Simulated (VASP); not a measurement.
# BaYTi2O5 (Pmmm) in VASP: single point with r2SCAN

Aim: the single point of BaYTi2O5 with r2SCAN.

Everything below comes from runs of VASP 6.6.1. Logs are shortened: lines on timing, memory, paths and dates and some standing lists are left out, and cuts for length are marked.

## Step 1: The cell of the first run

It takes space group Pmmm (No. 47, orthorhombic). Conventional cell: a = 4.022 Å, b = 4.037 Å, c = 7.770 Å, α = 90.00°, β = 90.00°, γ = 90.00°. Y (site symmetry mmm) has 8 O at 2.48 Å and 8 Ti at 3.39 Å within 3.4 Å. Ba (site symmetry mmm) has 12 O at 2.85 to 3.17 Å and 8 Ti at 3.51 Å and 2 Y at 3.88 Å and 4 Ba at 4.02 to 4.04 Å within 4.1 Å. Within 2.7 Å of Ti (site symmetry mm2) lie 5 O at 2.05 Å. O (site symmetry mmm) has 2 Ti at 2.05 Å within 2.7 Å. O (site symmetry mm2) has 2 Ti at 2.05 Å and 2 Y at 2.48 Å within 2.7 Å. Within 2.7 Å of O (site symmetry mm2) lie 2 Ti at 2.05 Å and 2 Y at 2.48 Å.

## Step 2: Single point, r2SCAN

The input, POSCAR:

```
BaYTi2O5
1.0
    4.0366156200      0.0000000000      0.0000000000
    0.0000000000      4.0215851700      0.0000000000
    0.0000000000      0.0000000000      7.7699789000
Y Ba Ti O
1 1 2 5
Direct
    0.0000000000      0.0000000000      0.5000000000
    0.0000000000      0.0000000000      0.0000000000
    0.5000000000      0.5000000000      0.2641400000
    0.5000000000      0.5000000000      0.7358600000
    0.5000000000      0.5000000000      0.0000000000
    0.5000000000      0.0000000000      0.3140000000
    0.5000000000      0.0000000000      0.6860000000
    0.0000000000      0.5000000000      0.3125000000
    0.0000000000      0.5000000000      0.6875000000
```

The input, INCAR.step1:

```
SYSTEM = BaYTi2O5
PREC = Accurate
ENCUT = 520
ISMEAR = 0
SIGMA = 0.0181
LREAL = .False.
LASPH = .True.
NELM = 100
NBANDS = 48
GGA = PE
ALGO = Normal
EDIFF = 1E-4
LWAVE = .True.
LCHARG = .False.
```

The input, INCAR.step2:

```
SYSTEM = BaYTi2O5
PREC = Accurate
ENCUT = 520
EDIFF = 1E-7
ISMEAR = 0
SIGMA = 0.0181
LREAL = .False.
LASPH = .True.
NELM = 100
ALGO = Normal
ISIF = 2
LWAVE = .False.
LCHARG = .False.
METAGGA = R2SCAN
LMIXTAU = .True.
NBANDS = 48
ISTART = 1
```

The input, KPOINTS:

```
Automatic mesh
0
Gamma
  6 6 4
  0 0 0
```

Potentials or basis: VASP PAW PBE potentials, release 64 (Y_sv, Ba_sv, Ti_sv, O).

Run with:

```
$ cat potpaw_PBE.64/Y_sv/POTCAR potpaw_PBE.64/Ba_sv/POTCAR potpaw_PBE.64/Ti_sv/POTCAR potpaw_PBE.64/O/POTCAR > POTCAR
$ cp INCAR.step1 INCAR
$ mpirun -np 1 vasp_std > vasp.out
$ cp INCAR.step2 INCAR
$ mpirun -np 1 vasp_std > vasp.out
```

OUTCAR:

```text
SYSTEM = BaYTi2O5
   PREC = Accurate
   ENCUT = 520
   EDIFF = 1E-7
   ISMEAR = 0
   LREAL = .False.
   LASPH = .True.
   NELM = 100
   ISIF = 2
   METAGGA = R2SCAN
   ISTART = 1

 ion  position               nearest neighbor table
   1  0.000  0.000  0.500-   6 2.48   7 2.48   6 2.48   7 2.48   8 2.48   9 2.48   8 2.48   9 2.48
                             3 3.39   4 3.39   3 3.39   4 3.39   3 3.39   4 3.39   3 3.39   4 3.39
   2  0.000  0.000  0.000-   5 2.85   5 2.85   5 2.85   5 2.85   8 3.15   9 3.15   9 3.15   8 3.15
                             7 3.17   6 3.17   7 3.17   6 3.17   3 3.51   4 3.51   4 3.51   4 3.51
   3  0.500  0.500  0.264-   6 2.05   6 2.05   5 2.05   8 2.05   8 2.05   1 3.39   1 3.39   1 3.39
                             1 3.39   2 3.51   2 3.51   2 3.51   2 3.51
   4  0.500  0.500  0.736-   7 2.05   7 2.05   5 2.05   9 2.05   9 2.05   1 3.39   1 3.39   1 3.39
                             1 3.39   2 3.51   2 3.51   2 3.51   2 3.51
   5  0.500  0.500  0.000-   3 2.05   4 2.05   2 2.85   2 2.85   2 2.85   2 2.85
   6  0.500  0.000  0.314-   3 2.05   3 2.05   1 2.48   1 2.48   2 3.17   2 3.17
   7  0.500  0.000  0.686-   4 2.05   4 2.05   1 2.48   1 2.48   2 3.17   2 3.17
   8  0.000  0.500  0.312-   3 2.05   3 2.05   1 2.48   1 2.48   2 3.15   2 3.15
   9  0.000  0.500  0.688-   4 2.05   4 2.05   1 2.48   1 2.48   2 3.15   2 3.15

  LATTYP: Found a simple orthorhombic cell.
 ALAT       =     4.0215851700
 B/A-ratio  =     1.0037374442
 C/A-ratio  =     1.9320687171

  Lattice vectors:

 A1 = (   0.0000000000,  -4.0215851700,   0.0000000000)
 A2 = (   4.0366156200,   0.0000000000,   0.0000000000)
 A3 = (   0.0000000000,   0.0000000000,   7.7699789000)

Analysis of symmetry for initial positions (statically):
=====================================================================
 Subroutine PRICEL returns:
 Original cell was already a primitive cell.

 Routine SETGRP: Setting up the symmetry group for a
 simple orthorhombic supercell.

 Subroutine GETGRP returns: Found  8 space group operations
 (whereof  8 operations were pure point group operations)
 out of a pool of  8 trial point group operations.

The static configuration has the point symmetry D_2h.

Analysis of symmetry for dynamics (positions and initial velocities):
=====================================================================
 Subroutine PRICEL returns:
 Original cell was already a primitive cell.

 Routine SETGRP: Setting up the symmetry group for a
 simple orthorhombic supercell.

 Subroutine GETGRP returns: Found  8 space group operations
 (whereof  8 operations were pure point group operations)
 out of a pool of  8 trial point group operations.

The dynamic configuration has the point symmetry D_2h.

 Subroutine INISYM returns: Found  8 space group operations
 (whereof  8 operations are pure point group operations),
 and found     1 'primitive' translations

----------------------------------------------------------------------------------------

                                     Primitive cell

  volume of cell :     126.1347

  direct lattice vectors                    reciprocal lattice vectors
     4.036615620  0.000000000  0.000000000     0.247732282  0.000000000  0.000000000
     0.000000000  4.021585170  0.000000000     0.000000000  0.248658168  0.000000000
     0.000000000  0.000000000  7.769978900     0.000000000  0.000000000  0.128700478

  length of vectors
     4.036615620  4.021585170  7.769978900     0.247732282  0.248658168  0.128700478

  position of ions in fractional coordinates (direct lattice)
     0.000000000  0.000000000  0.500000000
     0.000000000  0.000000000  0.000000000
     0.500000000  0.500000000  0.264140000
     0.500000000  0.500000000  0.735860000
     0.500000000  0.500000000  0.000000000
     0.500000000  0.000000000  0.314000000
     0.500000000  0.000000000  0.686000000
     0.000000000  0.500000000  0.312500000
     0.000000000  0.500000000  0.687500000

  ion indices of the primitive-cell ions
   primitive index   ion index
                 1           1
                 2           2
                 3           3
                 4           4
                 5           5
                 6           6
                 7           7
                 8           8
                 9           9

----------------------------------------------------------------------------------------

 KPOINTS: Automatic mesh

Automatic generation of k-mesh.
 Grid dimensions read from file:
 generate k-points for:    6    6    4

 Generating k-lattice:

  Cartesian coordinates                     Fractional coordinates (reciprocal lattice)
     0.041288714  0.000000000  0.000000000     0.166666667  0.000000000  0.000000000
     0.000000000  0.041443028  0.000000000     0.000000000  0.166666667  0.000000000
     0.000000000  0.000000000  0.032175120     0.000000000  0.000000000  0.250000000

  Length of vectors
     0.041288714  0.041443028  0.032175120

  Shift w.r.t. Gamma in fractional coordinates (k-lattice)
     0.000000000  0.000000000  0.000000000

 Subroutine IBZKPT returns following result:
 ===========================================

 Found     48 irreducible k-points:

 Following reciprocal coordinates:
            Coordinates               Weight
  0.000000  0.000000  0.000000      1.000000
  0.166667  0.000000  0.000000      2.000000
  0.333333  0.000000  0.000000      2.000000
  0.500000  0.000000  0.000000      1.000000
  0.000000  0.166667  0.000000      2.000000
  0.166667  0.166667  0.000000      4.000000
[... 16 lines left out ...]
  0.333333  0.166667  0.250000      8.000000
  0.500000  0.166667  0.250000      4.000000
 [... further k-points ...]
   k-points           NKPTS =     48   k-points in BZ     NKDIM =     48   number of bands    NBANDS=     48
   number of dos      NEDOS =    301   number of ions     NIONS =      9
   total plane-waves  NPLWV =  54000
   dimension x,y,z NGX =    30 NGY =   30 NGZ =   60
   dimension x,y,z NGXF=    60 NGYF=   60 NGZF=  120
   ions per type =               1   1   2   5
   NGX,Y,Z   is equivalent  to a cutoff of  12.36, 12.40, 12.84 a.u.
   NGXF,Y,Z  is equivalent  to a cutoff of  24.71, 24.80, 25.68 a.u.
 SYSTEM =  BaYTi2O5
   PREC   = accura    normal or accurate (medium, high low for compatibility)
   ISTART =      1    job   : 0-new  1-cont  2-samecut
   ICHARG =      0    charge: 1-file 2-atom 10-const
   ISPIN  =      1    spin polarized calculation?
   LNONCOLLINEAR =      F non collinear calculations
   LSORBIT =      F    spin-orbit coupling
   LASPH  =      T    aspherical Exc in radial PAW
   ENCUT  =  520.0 eV  38.22 Ry    6.18 a.u.   7.51  7.48 14.45*2*pi/ulx,y,z
   NELM   =    100;   NELMIN=  2; NELMDL=  0     # of ELM steps
   EDIFF  = 0.1E-06   stopping-criterion for ELM
   LREAL  =      F    real-space projection
   EDIFFG = 0.1E-05   stopping-criterion for IOM
   NSW    =      0    number of steps for IOM
   IBRION =     -1    ionic relax: 0-MD 1-quasi-New 2-CG
   NFREE  =      0    steps in history (QN), initial steepest desc. (CG)
   ISIF   =      2    stress and relaxation
   ISYM   =      2    0-nonsym 1-usesym 2-fastsym
   POTIM  = 0.5000    time-step for ionic-motion
   TEBEG  =    0.0;   TEEND  =   0.0 temperature during run
   PSTRESS=    0.0 pullay stress
   NELECT =      75.0000    total number of electrons
   NUPDOWN=      -1.0000    fix difference up-down
   EMIN   =  10.00;   EMAX   =-10.00  energy-range for DOS
   EFERMI =   0.00;   METHOD = LEGACY
   ISMEAR =     0;   SIGMA  =   0.02  broadening in eV -4-tet -1-fermi 0-gaus
   EFERMI_NEDOS =   21; number of points for ismear=-14 and -15
   IALGO  =     38    algorithm
   IMIX   =      4    mixing-type and parameters
     AMIX     =   0.40;   BMIX     =  1.00
     AMIX_MAG =   1.60;   BMIX_MAG =  1.00
  volume/ion in A,a.u.               =      14.01        94.58
  Fermi-wavevector in a.u.,A,eV,Ry     =   1.376630  2.601453 25.784522  1.895109
  Thomas-Fermi vector in A             =   2.501857
   LORBIT       =      0    0 simple, 1 ext, 2 COOP (PROOUT), +10 PAW based schemes
   METAGGA = R2SCAN    functional components
   LHFCALC =     F    Hartree Fock is set to
   AEXX    =    0.0000 exact exchange contribution
   IVDW    =     0    specifies the selected vdW correction
   LEPSILON=     F    determine dielectric tensor
   LRPA    =     F    only Hartree local field effects (RPA)
 non-spin polarized calculation
 Gauss-broadening in eV      SIGMA  =   0.02
  energy-cutoff  :      520.00
  volume of cell :      126.13
 maximum number of plane-waves:      3421
   NGX = 15   NGY = 15   NGZ = 29

 number of electron      74.9999963 magnetization

 Free energy of the ion-electron system (eV)
  ---------------------------------------------------
  ext. energy  EPLUGINS =         0.00000000
  ---------------------------------------------------
  free energy    TOTEN  =      -130.61835334 eV

  energy without entropy =     -130.61729526  energy(sigma->0) =     -130.61782430

 E-fermi :   7.1656     XC(G=0): -11.5109

 val. band max:        7.1583695970   @ k =   0.5000   0.0000   0.2500
 cond. band min:       7.1664654968   @ k =   0.0000   0.3333   0.5000
 fundamental gap:      0.0080958997
 Fermi energy:         7.1655702117

 k-point     1 :       0.0000    0.0000    0.0000
  band No.  band energies     occupation
      1     -53.6662      2.00000
      2     -53.6648      2.00000
      3     -38.2557      2.00000
      4     -28.9601      2.00000
      5     -28.9574      2.00000
      6     -28.9391      2.00000
[... 40 lines left out ...]
     47       9.1720      0.00000
     48       9.3265      0.00000

 k-point     2 :       0.1667    0.0000    0.0000
  band No.  band energies     occupation
      1     -53.6660      2.00000
      2     -53.6645      2.00000
      3     -38.2540      2.00000
      4     -28.9595      2.00000
      5     -28.9569      2.00000
      6     -28.9538      2.00000
[... 40 lines left out ...]
     47       9.4391      0.00000
     48       9.8999      0.00000

 k-point     3 :       0.3333    0.0000    0.0000
  band No.  band energies     occupation
      1     -53.6654      2.00000
      2     -53.6639      2.00000
      3     -38.2506      2.00000
      4     -28.9830      2.00000
      5     -28.9806      2.00000
      6     -28.9584      2.00000
[... 40 lines left out ...]
     47       9.6287      0.00000
     48      10.0341      0.00000

 k-point     4 :       0.5000    0.0000    0.0000
  band No.  band energies     occupation
      1     -53.6651      2.00000
      2     -53.6636      2.00000
      3     -38.2489      2.00000
      4     -28.9974      2.00000
      5     -28.9951      2.00000
      6     -28.9579      2.00000
[... 958 lines left out ...]
     47       9.6945      0.00000
     48       9.9839      0.00000

 k-point    23 :       0.3333    0.1667    0.2500
  band No.  band energies     occupation
      1     -53.6649      2.00000
      2     -53.6638      2.00000
      3     -38.2487      2.00000
      4     -28.9823      2.00000
      5     -28.9803      2.00000
      6     -28.9736      2.00000
[... 40 lines left out ...]
     47       9.8238      0.00000
     48      10.1432      0.00000

 k-point    24 :       0.5000    0.1667    0.2500
  band No.  band energies     occupation
      1     -53.6646      2.00000
      2     -53.6635      2.00000
      3     -38.2470      2.00000
      4     -28.9967      2.00000
      5     -28.9948      2.00000
      6     -28.9732      2.00000
[... 40 lines left out ...]
     47      10.2542      0.00000
     48      10.3336      0.00000

 [... further k-points ...]
[... 5 lines left out ...]
  --------------------------------------------------------------------------------------
  -------------------------------------------------------------------------------------
  Total       -8.0354654     -8.2819241     -6.6195251      0.0000000      0.0000000      0.0000000
  in kB     -102.0674136   -105.1979612    -84.0819753      0.0000000      0.0000000      0.0000000
  external PRESSURE =     -97.1157834 kB  Pullay stress =       0.0000000 kB

 VOLUME and BASIS-vectors are now :
 -----------------------------------------------------------------------------
  energy-cutoff  :      520.00
  volume of cell :      126.13
      direct lattice vectors                 reciprocal lattice vectors
     4.036615620  0.000000000  0.000000000     0.247732282  0.000000000  0.000000000
     0.000000000  4.021585170  0.000000000     0.000000000  0.248658168  0.000000000
     0.000000000  0.000000000  7.769978900     0.000000000  0.000000000  0.128700478

 POSITION                                       TOTAL-FORCE (eV/Angst)
 -----------------------------------------------------------------------------------
      0.00000      0.00000      3.88499        -0.000000      0.000000     -0.000000
      0.00000      0.00000      0.00000        -0.000000      0.000000     -0.000000
      2.01831      2.01079      2.05236        -0.000000     -0.000000      2.115361
      2.01831      2.01079      5.71762         0.000000      0.000000     -2.115361
      2.01831      2.01079      0.00000        -0.000000      0.000000     -0.000000
      2.01831      0.00000      2.43977        -0.000000      0.000000     -1.165542
      2.01831      0.00000      5.33021        -0.000000      0.000000      1.165542
      0.00000      2.01079      2.42812        -0.000000      0.000000     -1.182095
      0.00000      2.01079      5.34186        -0.000000      0.000000      1.182095
 -----------------------------------------------------------------------------------
    total drift:                                0.000000      0.000000      0.000000

  FREE ENERGIE OF THE ION-ELECTRON SYSTEM (eV)
  ---------------------------------------------------
  free  energy   TOTEN  =      -130.6183533384 eV

  energy  without entropy=     -130.6172952604  energy(sigma->0) =     -130.61782430
```

It took 12 min on 1 thread of Intel Xeon Platinum 8559C (Emerald Rapids), shared host; peak memory 0.45 GiB.

Results:

| Property | Result |
| --- | --- |
| Free energy | -130.6184 eV |
| Pressure | -9.7 GPa |
| Largest force | 2.115 eV/Å |
| Band gap on the k mesh | zero (an odd number of electrons rules out a gap without spin polarisation) |

Forces on the atoms (eV/Å):
```
Y    0.000  0.000  0.000
Ba   0.000  0.000  0.000
Ti   0.000  0.000  2.115
Ti   0.000  0.000 -2.115
O    0.000  0.000  0.000
O    0.000  0.000 -1.166
O    0.000  0.000  1.166
O    0.000  0.000 -1.182
O    0.000  0.000  1.182
```

Stress tensor (GPa, compression positive):
```
-10.21   0.00   0.00
  0.00 -10.52   0.00
  0.00   0.00  -8.41
```

Caveat: the cell stands under tension; the PAW data sets were made with another functional, which shifts forces and pressure a little; spin-orbit coupling is left out, which moves the levels of the heavy elements; an odd number of electrons without spin polarisation forces a metal; a magnetic or distorted state may lie lower; semilocal functionals often make such compounds metallic where correlation or magnetic order opens a gap, which also shifts bond lengths.
